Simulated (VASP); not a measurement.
Crystal: NbC (Niobocarbide).

```
Nb C
1.0
     0.00000    2.27838    2.27838
     2.27838    0.00000    2.27838
     2.27838    2.27838    0.00000
Nb C
1 1
Direct
  0.00000 0.00000 0.00000
  0.50000 0.50000 0.50000
```

Base run:

```yaml
Program: VASP 6.6.1
Functional: PBEsol
Potentials_or_basis: VASP PAW PBE potentials, release 64 (Nb_sv, C)
Cutoff: 600 eV
k_mesh: 10 × 10 × 10
Occupations: fermi-dirac, width 0.05 eV
Spin: no spin polarisation
```

Its results: pressure -20.1 GPa.

Question: The run is repeated on the same cell with these changes: functional from PBEsol to LDA; potentials or basis from VASP PAW PBE potentials, release 64 (Nb_sv, C) to VASP PAW LDA potentials, release 64 (Nb_sv, C). What comes out?

Answer: Pressure -24.2 GPa.

Caveats: the PAW data sets were made with another functional, which shifts forces and pressure a little (some runs).

Wall times with 2 atoms in the input: LDA single point, 22 s on one MPI rank of Intel Xeon 6975P-C; PBEsol single point, 28 s on one MPI rank of Intel Xeon Platinum 8375C (Ice Lake). This isn't a like-for-like benchmark. The hosts were shared with other jobs, which can slow a run.
